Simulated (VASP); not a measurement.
# Te2Pt (P-3m1) in VASP: notebook

Runs on Te2Pt. Level: PBEsol+U. Tasks: single point.

All numbers are computed with VASP 6.6.1; they aren't measurements. Logs are shortened: lines on timing, memory, paths and dates and some standing lists are left out, and cuts for length are marked.

### Step 1. The cell of the first run

Symmetry: P-3m1, No. 164, trigonal system. Conventional cell: a = 4.018 Å, b = 4.018 Å, c = 5.212 Å, α = 90.00°, β = 90.00°, γ = 120.00°. Te (site symmetry 3m) has 3 Pt at 2.66 Å and 6 Te at 3.49 Å within 3.5 Å. Pt (site symmetry -3m) has 6 Te at 2.66 Å within 3.5 Å.

### Step 2. Single point, PBEsol+U, collinear spin

File INCAR:

```
PREC = Accurate
ENCUT = 500
EDIFF = 1E-6
ISMEAR = 0
SIGMA = 0.05
LREAL = False
LASPH = True
NELM = 200
ALGO = Normal
ISIF = 2
LWAVE = False
LCHARG = False
ISPIN = 2
MAGMOM = 0 0 0 0 2 2
LORBIT = 11
NUPDOWN = 4.0
LMAXMIX = 4
LDAU = True
LDAUTYPE = 2
LDAUL = -1 2
LDAUU = 0 5
LDAUJ = 0 0
LDAUPRINT = 1
GGA = PS
NBANDS = 35
GGA_COMPAT = False
```

File KPOINTS:

```
regular mesh
0
Gamma
  6 6 6
```

File POSCAR:

```
Te2Pt
1.0
    4.0179994500      0.0000000000      0.0000000000
   -2.0089997300      3.4796896000      5.2119993300
    0.0000000000      0.0000000000     10.4239986600
Te Pt
4 2
Direct
    0.3333333333      0.6666666667      0.7916666667
    0.6666666667      0.3333333333      0.2083333334
    0.3333333333      0.6666666667      0.2916666666
    0.6666666667      0.3333333333      0.7083333334
    0.0000000000      0.0000000000      0.0000000000
    0.0000000000      0.0000000000      0.5000000000
```

Potentials or basis: VASP PAW PBE potentials, release 64 (Te, Pt).

Command:

```console
$ cat potpaw_PBE.64/Te/POTCAR potpaw_PBE.64/Pt/POTCAR > POTCAR
$ mpirun -np 1 vasp_std > vasp.out
```

OUTCAR:

```text
PREC = Accurate
   ENCUT = 500
   EDIFF = 1E-6
   ISMEAR = 0
   LREAL = False
   LASPH = True
   NELM = 200
   ISIF = 2
   ISPIN = 2
   LORBIT = 11
   NUPDOWN = 4.0
   GGA = PS

 ion  position               nearest neighbor table
   1  0.333  0.667  0.792-   6 2.66   6 2.66   5 2.66   2 3.49   4 3.49   4 3.49   2 3.49   2 3.49
                             4 3.49
   2  0.667  0.333  0.208-   6 2.66   6 2.66   5 2.66   3 3.49   1 3.49   3 3.49   1 3.49   1 3.49
                             3 3.49
   3  0.333  0.667  0.292-   5 2.66   5 2.66   6 2.66   2 3.49   4 3.49   4 3.49   2 3.49   2 3.49
                             4 3.49
   4  0.667  0.333  0.708-   5 2.66   5 2.66   6 2.66   1 3.49   3 3.49   3 3.49   1 3.49   1 3.49
                             3 3.49
   5  0.000  0.000  0.000-   4 2.66   3 2.66   4 2.66   3 2.66   2 2.66   1 2.66
   6  0.000  0.000  0.500-   2 2.66   1 2.66   2 2.66   1 2.66   4 2.66   3 2.66

  LATTYP: Found a body centered orthorhombic cell.
 ALAT       =     4.0179994500
 B/A-ratio  =     1.7320508095
 C/A-ratio  =     2.5943255567

  Lattice vectors:

 A1 = (   2.0089997200,   3.4796896000,  -5.2119993300)
 A2 = (  -2.0089997200,  -3.4796896000,  -5.2119993300)
 A3 = (  -2.0089997300,   3.4796896000,   5.2119993300)

Analysis of symmetry for initial positions (statically):
=====================================================================
 Subroutine PRICEL returns following result:

  LATTYP: Found a hexagonal cell.
 ALAT       =     4.0179994509
 C/A-ratio  =     1.2971627781
[... 12 lines left out ...]
 Subroutine GETGRP returns: Found  4 space group operations
 (whereof  4 operations were pure point group operations)
 out of a pool of  8 trial point group operations.

The static configuration has the point symmetry C_2h.

Analysis of symmetry for dynamics (positions and initial velocities):
=====================================================================
 Subroutine PRICEL returns following result:

  LATTYP: Found a hexagonal cell.
 ALAT       =     4.0179994509
 C/A-ratio  =     1.2971627781
[... 12 lines left out ...]
 Subroutine GETGRP returns: Found  4 space group operations
 (whereof  4 operations were pure point group operations)
 out of a pool of  8 trial point group operations.

The dynamic configuration has the point symmetry C_2h.

Analysis of structural, dynamic, and magnetic symmetry:
[... 228 lines left out ...]
  o =  0.9116  v =  0.8381  0.0000 -0.0000 -0.5455 -0.0000  0.0000  0.0000  0.0000  0.0000  0.0000      0.0000  0.0000  0.0000  0.0000  0.0000  0.0000  0.0000  0.0000  0.0000  0.0000
  o =  0.9270  v =  0.0000  0.8098 -0.1457  0.0000  0.5684  0.0000  0.0000  0.0000  0.0000  0.0000      0.0000  0.0000  0.0000  0.0000  0.0000  0.0000  0.0000  0.0000  0.0000  0.0000
  o =  0.9274  v = -0.5455  0.0000  0.0000 -0.8381  0.0000  0.0000  0.0000  0.0000  0.0000  0.0000      0.0000  0.0000  0.0000  0.0000  0.0000  0.0000  0.0000  0.0000  0.0000  0.0000
  o =  0.9286  v =  0.0000  0.1358  0.9889  0.0000  0.0600  0.0000  0.0000  0.0000  0.0000  0.0000      0.0000  0.0000  0.0000  0.0000  0.0000  0.0000  0.0000  0.0000  0.0000  0.0000

 number of electron      44.0000002 magnetization       4.0000000

 Free energy of the ion-electron system (eV)
  ---------------------------------------------------
  ext. energy  EPLUGINS =         0.00000000
  ---------------------------------------------------
  free energy    TOTEN  =       -21.36650874 eV

  energy without entropy =      -21.36227617  energy(sigma->0) =      -21.36439245

 E-fermi :   7.0129     XC(G=0): -10.6577

 val. band max:        9.3552122444   @ k =   0.0000   0.3333  -0.1667
 cond. band min:       7.0133751156   @ k =   0.0000   0.3333   0.0000
 fundamental gap:     -2.3418371288
 Fermi energy:         9.3698373338

 spin component 1

 k-point     1 :       0.0000    0.0000    0.0000
  band No.  band energies     occupation
      1      -5.8391      1.00000
      2      -4.0042      1.00000
      3      -3.4081      1.00000
      4      -2.3791      1.00000
      5       0.8138      1.00000
      6       1.1677      1.00000
[... 1769 lines left out ...]
     33      15.8699      0.00000
     34      16.0698      0.00000

 [... further k-points ...]

 [bands above 34 left out]

------------------------ aborting loop because EDIFF is reached ----------------------------------------

  FORCE on cell =-STRESS in cart. coord.  units (eV):
  Direction    XX          YY          ZZ          XY          YZ          ZX
  --------------------------------------------------------------------------------------
  -------------------------------------------------------------------------------------
  Total        3.5316223      3.4402649      3.8709007     -0.0000000     -0.0473591      0.0000000
  in kB       38.8239847     37.8196705     42.5537549     -0.0000001     -0.5206304      0.0000000
  external PRESSURE =      39.7324700 kB  Pullay stress =       0.0000000 kB

 VOLUME and BASIS-vectors are now :
 -----------------------------------------------------------------------------
  energy-cutoff  :      500.00
  volume of cell :      145.74
      direct lattice vectors                 reciprocal lattice vectors
     4.017999450  0.000000000  0.000000000     0.248880074  0.143690978  0.000000000
    -2.008999730  3.479689600  5.211999330     0.000000000  0.287381955  0.000000000
     0.000000000  0.000000000 10.423998660     0.000000000 -0.143690977  0.095932476

 POSITION                                       TOTAL-FORCE (eV/Angst)
 -----------------------------------------------------------------------------------
     -0.00000      2.31979     11.72700        -0.000000      0.006181      0.870025
      2.00900      1.15990      3.90900         0.000000     -0.006181     -0.870025
     -0.00000      2.31979      6.51500        -0.000000      0.006181      0.870025
      2.00900      1.15990      9.12100         0.000000     -0.006181     -0.870025
      0.00000      0.00000      0.00000         0.000000     -0.000000     -0.000000
      0.00000      0.00000      5.21200         0.000000     -0.000000     -0.000000
 -----------------------------------------------------------------------------------
    total drift:                                0.000000      0.000000     -0.000000

  FREE ENERGIE OF THE ION-ELECTRON SYSTEM (eV)
  ---------------------------------------------------
  free  energy   TOTEN  =       -21.3665087385 eV

  energy  without entropy=      -21.3622761685  energy(sigma->0) =      -21.36439245

 total charge

# of ion       s       p       d       tot
------------------------------------------
    1        1.405   1.835   0.074   3.315
    2        1.405   1.835   0.074   3.315
    3        1.405   1.835   0.074   3.315
    4        1.405   1.835   0.074   3.315
    5        0.651   0.587   8.652   9.890
    6        0.651   0.587   8.652   9.890
--------------------------------------------------
tot          6.923   8.514  17.601  33.038

 magnetization (x)

# of ion       s       p       d       tot
------------------------------------------
    1        0.041   0.362   0.015   0.418
    2        0.041   0.362   0.015   0.418
    3        0.041   0.362   0.015   0.418
    4        0.041   0.362   0.015   0.418
    5        0.008   0.077   0.481   0.566
    6        0.008   0.077   0.481   0.566
--------------------------------------------------
tot          0.181   1.604   1.020   2.804
```

OSZICAR:

```text
N       E                     dE             d eps       ncg     rms          rms(c)
DAV:   1     0.229281050098E+03    0.22928E+03   -0.18019E+04  9544   0.105E+03
DAV:   2    -0.785158188385E+01   -0.23713E+03   -0.22372E+03 11270   0.204E+02
DAV:   3    -0.202756980973E+02   -0.12424E+02   -0.12171E+02 11300   0.452E+01
DAV:   4    -0.204679981892E+02   -0.19230E+00   -0.19201E+00 11319   0.625E+00
DAV:   5    -0.204726914664E+02   -0.46933E-02   -0.46930E-02 11301   0.975E-01    0.324E+01
DAV:   6    -0.213679468369E+02   -0.89526E+00   -0.26750E+00 10238   0.927E+00    0.183E+01
DAV:   7    -0.213547062991E+02    0.13241E-01   -0.50606E-01 10172   0.483E+00    0.107E+01
DAV:   8    -0.213672171609E+02   -0.12511E-01   -0.16576E-01 10614   0.186E+00    0.273E+00
DAV:   9    -0.213631575328E+02    0.40596E-02   -0.44165E-02 10484   0.151E+00    0.154E+00
DAV:  10    -0.213655297185E+02   -0.23722E-02   -0.85255E-03 10751   0.434E-01    0.661E-01
DAV:  11    -0.213663257372E+02   -0.79602E-03   -0.16403E-03 10649   0.215E-01    0.227E-01
DAV:  12    -0.213664493553E+02   -0.12362E-03   -0.42529E-04 11157   0.123E-01    0.812E-02
DAV:  13    -0.213664943123E+02   -0.44957E-04   -0.79563E-05 10561   0.464E-02    0.592E-02
DAV:  14    -0.213665027689E+02   -0.84566E-05   -0.80625E-06 10627   0.167E-02    0.350E-02
DAV:  15    -0.213665070292E+02   -0.42603E-05   -0.38282E-06  9456   0.117E-02    0.119E-02
DAV:  16    -0.213665085508E+02   -0.15216E-05   -0.14108E-06  6714   0.755E-03    0.199E-03
DAV:  17    -0.213665087385E+02   -0.18772E-06   -0.17877E-07  5282   0.249E-03
   1 F= -.21366509E+02 E0= -.21364392E+02  d E =-.423257E-02  mag=     4.0000
```

stdout:

```text
POSCAR found type information on POSCAR TePt
 POSCAR found :  2 types and       6 ions
 scaLAPACK will be used
 -----------------------------------------------------------------------------
|                                                                             |
|                                                                             |
|     You enforced a specific xc type in the INCAR file but a different       |
|     I HOPE YOU KNOW WHAT YOU ARE DOING!                                     |
|                                                                             |
 -----------------------------------------------------------------------------

 LDA part: xc-table for (Slater+PW92), standard interpolation
 POSCAR, INCAR and KPOINTS ok, starting setup
 FFT: planning ... GRIDC
 FFT: planning ... GRID_SOFT
 FFT: planning ... GRID
 WAVECAR not read
 entering main loop
```

It took 9.4 min on 1 thread of Intel Xeon 6975P-C (Granite Rapids), shared host; peak memory 0.73 GiB.

What came out:

```
Free energy                                           : -21.3665 eV
Pressure                                              : 4.0 GPa
Largest force                                         : 0.870 eV/Å
Net moment                                            : 4.00 μB per cell
Site moments                                          : Te +0.42; Pt +0.57 μB
Valence electrons inside the program's atomic spheres : Te 3.31; Pt 9.89
```

Forces in eV/Å, atoms in the order of the input:
```
Te   0.000  0.006  0.870
Te   0.000 -0.006 -0.870
Te   0.000  0.006  0.870
Te   0.000 -0.006 -0.870
Pt   0.000  0.000  0.000
Pt   0.000  0.000  0.000
```

Stress tensor (GPa, compression positive):
```
 3.88  0.00  0.00
 0.00  3.78 -0.05
 0.00 -0.05  4.26
```

Eigenvalues of the final occupation matrices:
```
    site  spin  trace               eigenvalues
site 5 d     1   4.60  0.91 0.91 0.93 0.93 0.93
site 5 d     2   4.12  0.71 0.71 0.90 0.90 0.90
site 6 d     1   4.60  0.91 0.91 0.93 0.93 0.93
site 6 d     2   4.12  0.71 0.71 0.90 0.90 0.90
```

Caveat: the cell stands under pressure; the PAW data sets were made with another functional, which shifts forces and pressure a little; spin-orbit coupling is left out, which moves the levels of the heavy elements; the total moment is fixed, so each spin has its own Fermi level; the U is typed as a test and isn't derived for this compound.

(Continued in part 2 of 2.)
